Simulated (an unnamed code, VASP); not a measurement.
InGaAs2 in VASP and in the unnamed code

```
CELL_PARAMETERS angstrom
2.05579 1.18691 6.73981
-2.05579 1.18691 6.73981
0.00000 -2.37382 6.73981
ATOMIC_POSITIONS crystal
In 0.62424 0.62424 0.62424
Ga 0.12510 0.12510 0.12510
As 0.00536 0.00536 0.00536
As 0.49530 0.49530 0.49530
```

Alike in both runs: functional LDA; k mesh 12 × 12 × 12; occupations fermi-dirac, width 0.15 eV; no spin polarisation.

The unnamed code relaxed the structure, and its values are those at the end. VASP's run is a single point on that final structure, the one shown.

```csv
,VASP,unnamed code
version,VASP 6.6.1,unnamed code
potentials or method,"VASP PAW LDA potentials, release 64 (In_d, Ga_d, As), cutoff 500 eV","scalar-relativistic, plane waves, PAW"
valence electrons in the cell,36,56
```

The unnamed code gave:

| Quantity | Value |
| --- | --- |
| gap on the k mesh at the Fermi level (eV) | none |
| pressure (GPa) | 0.0 |

Q: What did VASP give for the same quantities?

A: gap on the k mesh at the Fermi level (eV): none; pressure (GPa): 0.2.

LDA's correlation is that of Perdew and Zunger in VASP and of Perdew and Wang (1992) in the unnamed code. A gap of «none» marks a metal or a gap that the smearing closes. VASP's potentials hold 36 valence electrons a cell and the unnamed code's 56, so a difference there can come from the potentials and not from the codes.

How long it took:

- unnamed code: 74 s of wall time on 2 threads of an Intel Xeon Platinum 8488C (Sapphire Rapids), started by `dft run input.yaml --threads 2 --pin off --max-ram 6144MiB --backend cpu --events-out ev --progress --plain --runs-dir out`.

Each run was timed once on a shared host, so it is rough. The unnamed code's time covers its whole relaxation, of 4 steps. The unnamed code was a development build. These times show the scale of the cost.
